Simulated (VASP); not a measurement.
The system is Se.

```
CELL_PARAMETERS angstrom
4.52038 0.00000 0.00000
-2.26019 3.91476 0.00000
0.00000 0.00000 5.04531
ATOMIC_POSITIONS crystal
Se 0.21893 0.00000 0.33333
Se 0.00000 0.21893 0.66667
Se 0.78107 0.78107 0.00000
```

Base run:

```yaml
Program: VASP 6.6.1
Functional: PBE
Potentials_or_basis: VASP PAW PBE potentials, release 64 (Se)
Cutoff: 500 eV
k_mesh: 8 × 8 × 6
Occupations: gaussian, width 1 eV
Spin: no spin polarisation
```

Its results: band gap on the k mesh 1.15 eV (least direct gap 1.24 eV); pressure 0.6 GPa; largest force 0.103 eV/Å.

Q: The run is repeated on the same cell with these changes: occupations from gaussian, width 1 eV to fermi-dirac, width 0.03 eV. What comes out?

A: Band gap on the k mesh 1.13 eV (least direct gap 1.22 eV); pressure 0.1 GPa; largest force 0.023 eV/Å.

Caveats: so wide a smearing shifts energies and pressures (at least some runs).

A k mesh can miss the band edges.

Cost: of two timed runs behind this (PBE single point; inputs of 3 atoms), the shorter needed 49 s of wall time and the longer 53 s, on one MPI rank of Intel Xeon (Emerald Rapids) or Intel Xeon 8481C. Launch command: `mpirun -np 1 vasp_std > vasp.out`. The hosts were shared with other jobs.
